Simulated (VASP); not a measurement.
# Gd (P6_3/mmc) in VASP: relaxation of shape and atoms at fixed volume with PBE+U

Aim: the relaxation of shape and atoms at fixed volume of Gd with PBE+U.

Everything below comes from runs of VASP 6.6.1. Logs are shortened: lines on timing, memory, paths and dates and some standing lists are left out, and cuts for length are marked.

### 1 The cell of the first run

It takes space group P6_3/mmc (No. 194, hexagonal). The conventional cell has a = 3.699 Å, b = 3.699 Å, c = 5.932 Å, α = 90.00°, β = 90.00°, γ = 120.00°. Gd (site symmetry -6m2) has 12 Gd at 3.65 to 3.70 Å within 4.8 Å.

### 2 Relaxation of shape and atoms at fixed volume, PBE+U, collinear spin, ferromagnetic start (35.15 Å³/atom)

File INCAR:

```
  ALGO = Normal
  EDIFF = 1E-7
  EDIFFG = -0.01
  ENCUT = 600
  GGA = PE
  GGA_COMPAT = F
  IBRION = 2
  ISIF = 4
  ISMEAR = 0
  ISPIN = 2
  KPAR = 4
  LASPH = T
  LCHARG = F
  LDAU = T
  LDAUJ = 0
  LDAUL = 3
  LDAUPRINT = 1
  LDAUTYPE = 2
  LDAUU = 6
  LMAXMIX = 6
  LORBIT = 11
  LREAL = F
  LWAVE = F
  MAGMOM = 8.26 8.26
  NELM = 200
  NELMIN = 4
  NSW = 60
  PREC = Accurate
  SIGMA = 0.05
```

File KPOINTS:

```
k-points
0
Gamma
  14 14 8
```

File POSCAR:

```
Gd
1.0
    3.6991422718      0.0000000000      0.0000000000
   -1.8495711359      3.2035511796      0.0000000000
    0.0000000000      0.0000000000      5.9319532239
Gd
2
Direct
    0.3333333333      0.6666666667      0.2500000000
    0.6666666667      0.3333333333      0.7500000000
```

Potentials or basis: VASP PAW PBE potentials, release 64 (Gd).

Run with:

```
> cat potpaw_PBE.64/Gd/POTCAR > POTCAR
> mpirun -np 4 vasp_std > vasp.out
```

OUTCAR:

```text
EDIFF = 1E-7
   EDIFFG = -0.01
   ENCUT = 600
   GGA = PE
   IBRION = 2
   ISIF = 4
   ISMEAR = 0
   ISPIN = 2
   LASPH = T
   LORBIT = 11
   LREAL = F
   NELM = 200
   NELMIN = 4
   NSW = 60
   PREC = Accurate

 ion  position               nearest neighbor table
   1  0.333  0.667  0.250-
   2  0.667  0.333  0.750-

  LATTYP: Found a hexagonal cell.
 ALAT       =     3.6991422718
 C/A-ratio  =     1.6036023456

  Lattice vectors:

 A1 = (   3.6991422718,   0.0000000000,   0.0000000000)
 A2 = (  -1.8495711359,   3.2035511796,   0.0000000000)
 A3 = (   0.0000000000,   0.0000000000,   5.9319532239)

Analysis of symmetry for initial positions (statically):
=====================================================================
 Subroutine PRICEL returns:
 Original cell was already a primitive cell.

 Routine SETGRP: Setting up the symmetry group for a
 hexagonal supercell.

 Subroutine GETGRP returns: Found 24 space group operations
 (whereof 12 operations were pure point group operations)
 out of a pool of 24 trial point group operations.

The static configuration has the point symmetry D_3d.
 The point group associated with its full space group is D_6h.

Analysis of symmetry for dynamics (positions and initial velocities):
=====================================================================
 Subroutine PRICEL returns:
 Original cell was already a primitive cell.

 Routine SETGRP: Setting up the symmetry group for a
[... 238 lines left out ...]
  o =  0.0008  v =  0.0000  0.0000  0.0000  0.0000  0.0000  0.0000  0.0000  0.0000 -0.0090 -0.0000  0.0000  0.0000  1.0000 -0.0000      0.0000  0.0000  0.0000  0.0000  0.0000  0.0000  0.0000  0.0000  0.0000  0.0000  0.0000  0.0000  0.0000  0.0000
  o =  0.0008  v =  0.0000  0.0000  0.0000  0.0000  0.0000  0.0000  0.0000 -0.0000 -1.0000  0.0000 -0.0000  0.0000 -0.0090  0.0000      0.0000  0.0000  0.0000  0.0000  0.0000  0.0000  0.0000  0.0000  0.0000  0.0000  0.0000  0.0000  0.0000  0.0000
  o =  0.9899  v = -0.0000 -0.0000 -0.0000 -0.0000 -0.0000  0.0000  1.0000  0.0000  0.0000  0.0000  0.0000  0.0000  0.0000  0.0000      0.0000  0.0000  0.0000  0.0000  0.0000  0.0000  0.0000  0.0000  0.0000  0.0000  0.0000  0.0000  0.0000  0.0000
  o =  0.9899  v = -0.0000  0.0000  0.0000  0.0000  1.0000 -0.0000  0.0000  0.0000  0.0000  0.0000  0.0000  0.0000  0.0000  0.0000      0.0000  0.0000  0.0000  0.0000  0.0000  0.0000  0.0000  0.0000  0.0000  0.0000  0.0000  0.0000  0.0000  0.0000
  o =  0.9899  v = -0.0000  0.0000  1.0000 -0.0000 -0.0000 -0.0000  0.0000  0.0000  0.0000  0.0000  0.0000  0.0000  0.0000  0.0000      0.0000  0.0000  0.0000  0.0000  0.0000  0.0000  0.0000  0.0000  0.0000  0.0000  0.0000  0.0000  0.0000  0.0000
  o =  0.9902  v = -0.0000  0.9796 -0.0000  0.0000 -0.0000 -0.2012  0.0000  0.0000  0.0000  0.0000  0.0000  0.0000  0.0000  0.0000      0.0000  0.0000  0.0000  0.0000  0.0000  0.0000  0.0000  0.0000  0.0000  0.0000  0.0000  0.0000  0.0000  0.0000
  o =  0.9902  v =  0.0000  0.2012 -0.0000 -0.0000  0.0000  0.9796 -0.0000  0.0000  0.0000  0.0000  0.0000  0.0000  0.0000  0.0000      0.0000  0.0000  0.0000  0.0000  0.0000  0.0000  0.0000  0.0000  0.0000  0.0000  0.0000  0.0000  0.0000  0.0000
  o =  0.9908  v = -0.0000 -0.0000 -0.0000 -1.0000  0.0000 -0.0000 -0.0000  0.0000  0.0000  0.0000  0.0000  0.0000  0.0000  0.0000      0.0000  0.0000  0.0000  0.0000  0.0000  0.0000  0.0000  0.0000  0.0000  0.0000  0.0000  0.0000  0.0000  0.0000
  o =  0.9908  v =  1.0000  0.0000  0.0000 -0.0000  0.0000 -0.0000  0.0000  0.0000  0.0000  0.0000  0.0000  0.0000  0.0000  0.0000      0.0000  0.0000  0.0000  0.0000  0.0000  0.0000  0.0000  0.0000  0.0000  0.0000  0.0000  0.0000  0.0000  0.0000

 number of electron      36.0000001 magnetization      15.6183889

 Free energy of the ion-electron system (eV)
  ---------------------------------------------------
  ext. energy  EPLUGINS =         0.00000000
  ---------------------------------------------------
  free energy    TOTEN  =       -22.84074205 eV

  energy without entropy =      -22.83862368  energy(sigma->0) =      -22.83968287

 E-fermi :   2.7810     XC(G=0):  -9.7159

 val. band max:        2.7785472575   @ k =   0.3571   0.2857   0.0000
 cond. band min:       2.7812066239   @ k =   0.3571   0.2857   0.1250
 fundamental gap:      0.0026593664
 Fermi energy:         2.7810124098

 spin component 1

 k-point     1 :       0.0000    0.0000    0.0000
  band No.  band energies     occupation
      1     -42.9059      1.00000
      2     -42.8556      1.00000
      3     -20.5219      1.00000
      4     -20.0273      1.00000
      5     -20.0273      1.00000
      6     -19.9439      1.00000
[... 1577 lines left out ...]
     29       6.2699      0.00000
     30       8.1999      0.00000

 [... further k-points ...]
[... 5 lines left out ...]
  --------------------------------------------------------------------------------------
  -------------------------------------------------------------------------------------
  Total       -0.5358685     -0.5358685     -0.5414268      0.0000000      0.0000000      0.0000000
  in kB      -12.2134510    -12.2134510    -12.3401361      0.0000000      0.0000000      0.0000000
  external PRESSURE =     -12.2556794 kB  Pullay stress =       0.0000000 kB

 VOLUME and BASIS-vectors are now :
 -----------------------------------------------------------------------------
  energy-cutoff  :      600.00
  volume of cell :       70.30
      direct lattice vectors                 reciprocal lattice vectors
     3.699142272  0.000000000  0.000000000     0.270332938  0.156076795  0.000000000
    -1.849571136  3.203551180  0.000000000     0.000000000  0.312153590  0.000000000
     0.000000000  0.000000000  5.931953224     0.000000000  0.000000000  0.168578538

 POSITION                                       TOTAL-FORCE (eV/Angst)
 -----------------------------------------------------------------------------------
     -0.00000      2.13570      1.48299        -0.000000      0.000000      0.000000
      1.84957      1.06785      4.44896         0.000000     -0.000000      0.000000
 -----------------------------------------------------------------------------------
    total drift:                                0.000000     -0.000000      0.000000

  FREE ENERGIE OF THE ION-ELECTRON SYSTEM (eV)
  ---------------------------------------------------
  free  energy   TOTEN  =       -22.8407420507 eV

  energy  without entropy=      -22.8386236816  energy(sigma->0) =      -22.83968287

 reached required accuracy - stopping structural energy minimisation

 total charge

# of ion       s       p       d       f       tot
--------------------------------------------------
    1        2.072   5.575   0.570   6.930  15.147
    2        2.072   5.575   0.570   6.930  15.147
--------------------------------------------------
tot          4.143  11.150   1.139  13.861  30.293

 magnetization (x)

# of ion       s       p       d       f       tot
--------------------------------------------------
    1        0.002  -0.056   0.242   6.923   7.112
    2        0.002  -0.056   0.242   6.923   7.112
--------------------------------------------------
tot          0.005  -0.112   0.485  13.846  14.223
```

OSZICAR:

```text
N       E                     dE             d eps       ncg     rms          rms(c)
DAV:   1     0.297421687963E+03    0.29742E+03   -0.13568E+04 19916   0.679E+03
DAV:   2     0.589774647466E+02   -0.23844E+03   -0.20472E+03 20962   0.483E+02
DAV:   3    -0.301428532004E+01   -0.61992E+02   -0.59889E+02 24392   0.204E+02
[... 13 lines left out ...]
DAV:  17    -0.228407433061E+02   -0.14130E-04   -0.86851E-05 28330   0.850E-02    0.158E-01
DAV:  18    -0.228407420525E+02    0.12536E-05   -0.76966E-06 28082   0.281E-02    0.434E-02
DAV:  19    -0.228407423846E+02   -0.33215E-06   -0.79058E-07 21528   0.694E-03    0.308E-02
DAV:  20    -0.228407425201E+02   -0.13549E-06   -0.39350E-07 17996   0.683E-03    0.197E-02
DAV:  21    -0.228407420131E+02    0.50706E-06   -0.16330E-07 14934   0.480E-03    0.709E-03
DAV:  22    -0.228407420507E+02   -0.37689E-07   -0.41259E-08 10892   0.367E-03
   1 F= -.22840742E+02 E0= -.22839683E+02  d E =-.228407E+02  mag=    15.6184
```

CONTCAR:

```text
Gd
   1.00000000000000
     3.6991422718000000    0.0000000000000000    0.0000000000000000
    -1.8495711359000000    3.2035511795999998    0.0000000000000000
     0.0000000000000000    0.0000000000000000    5.9319532238999999
  Gd
     2
Direct
     0.3333333332999970    0.6666666667000030    0.2500000000000000
     0.6666666667000030    0.3333333332999970    0.7500000000000000

  0.00000000E+00  0.00000000E+00  0.00000000E+00
  0.00000000E+00  0.00000000E+00  0.00000000E+00
```

It took 5.6 min on 4 MPI ranks of Intel Xeon Platinum 8488C (Sapphire Rapids), shared host; peak memory 0.57 GiB.

What came out:

```yaml
Free_energy: -22.8407 eV
Pressure_after_relaxing: -1.2 GPa
Net_moment: 15.62 μB per cell
Site_moments: Gd +7.11 μB
Valence_electrons_inside_the_program's_atomic_spheres: Gd 15.15
```

Final structure:
```cif
data_structure
_symmetry_space_group_name_H-M 'P 1'
_symmetry_Int_Tables_number 1
_cell_length_a 3.6991
_cell_length_b 3.6991
_cell_length_c 5.9320
_cell_angle_alpha 90.000
_cell_angle_beta 90.000
_cell_angle_gamma 120.000
_cell_volume 70.30
loop_
_atom_site_label
_atom_site_type_symbol
_atom_site_fract_x
_atom_site_fract_y
_atom_site_fract_z
_atom_site_occupancy
Gd1 Gd 0.33333 0.66667 0.25000 1
Gd2 Gd 0.66667 0.33333 0.75000 1
```

Levels at points of the mesh, in eV from the Fermi level:
Spin up:
```csv
k point,band 24,band 25,band 26,band 27,band 28,band 29
"(0.00, 0.00, 0.00)",-2.55,0.64,1.14,1.14,1.23,1.70
"(0.50, 0.00, 0.00)",-1.74,-1.33,-0.35,0.81,0.94,1.49
"(0.00, 0.00, 0.50)",-3.71,0.26,0.26,1.08,1.08,1.08
"(0.50, 0.00, 0.50)",-2.20,-0.60,-0.60,1.13,1.13,2.29
```
Spin down:
```
           k point  band 7  band 8  band 9  band 10  band 11  band 12  band 13  band 14
(0.00, 0.00, 0.00)  -20.28  -20.28   -4.18    -1.43     1.50     2.18     2.18     2.23
(0.50, 0.00, 0.00)  -20.47  -20.36   -1.10    -0.87    -0.55     0.76     1.81     1.95
(0.00, 0.00, 0.50)  -20.33  -20.33   -2.72    -2.72     1.30     1.30     2.17     2.17
(0.50, 0.00, 0.50)  -20.45  -20.45   -1.33    -1.33     0.57     0.57     1.93     1.93
```

Eigenvalues of the final occupation matrices:
```csv
site,spin,trace,eigenvalues
site 1 f,1,6.93,0.99 0.99 0.99 0.99 0.99 0.99 0.99
site 1 f,2,0.00,0.00 0.00 0.00 0.00 0.00 0.00 0.00
site 2 f,1,6.93,0.99 0.99 0.99 0.99 0.99 0.99 0.99
site 2 f,2,0.00,0.00 0.00 0.00 0.00 0.00 0.00 0.00
```

Caveat: spin-orbit coupling is left out, which moves the levels of the heavy elements.
